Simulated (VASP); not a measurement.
Here is a VASP 6.6.1 calculation.

The input INCAR:

```
ALGO = Normal ; EDIFF = 1E-6
ENCUT = 500 ; GGA = PE
GGA_COMPAT = False ; ISIF = 2
ISMEAR = 0 ; LASPH = True
LCHARG = False ; LREAL = False
LWAVE = False ; NBANDS = 26
NELM = 120 ; PREC = Accurate
SIGMA = 0.2
```

The input KPOINTS:

```
k-points
0
Gamma
  4 4 4
```

POSCAR

```
Hf3H4
1.0
    0.0000000000      3.4869963051      3.4869963051
    3.4869963051      0.0000000000      3.4869963051
    3.4869963051      3.4869963051      0.0000000000
Hf H
3 4
Direct
    0.7500000000      0.7500000000      0.7500000000
    0.5000000000      0.5000000000      0.5000000000
    0.2500000000      0.2500000000      0.2500000000
    0.9069629837      0.9069629837      0.9069629837
    0.9069629837      0.9069629837      0.2791110488
    0.9069629837      0.2791110488      0.9069629837
    0.2791110488      0.9069629837      0.9069629837
```

Potentials or basis: VASP PAW PBE potentials, release 64 (Hf_pv, H).

The run is started by

```bash
$ cat potpaw_PBE.64/Hf_pv/POTCAR potpaw_PBE.64/H/POTCAR > POTCAR
$ mpirun -np 1 vasp_std > vasp.out
```

(1) What does it give for the pressure?

(2) Predict the largest force.

(3) Predict the band gap on the k mesh.

## Answers

(1) -0.6 GPa.

(2) 0.018 eV/Å.

(3) zero (bands 17 and 18 overlap by 0.14 eV).

Caveat: the k points lie up to 0.39 Å⁻¹ apart; spin-orbit coupling is left out, which moves the levels of the heavy elements.

The PBE single point behind this (7 atoms in its input) needed 24 s of wall time on one MPI rank of Intel Xeon 8481C. The host was shared, so the time is rough.
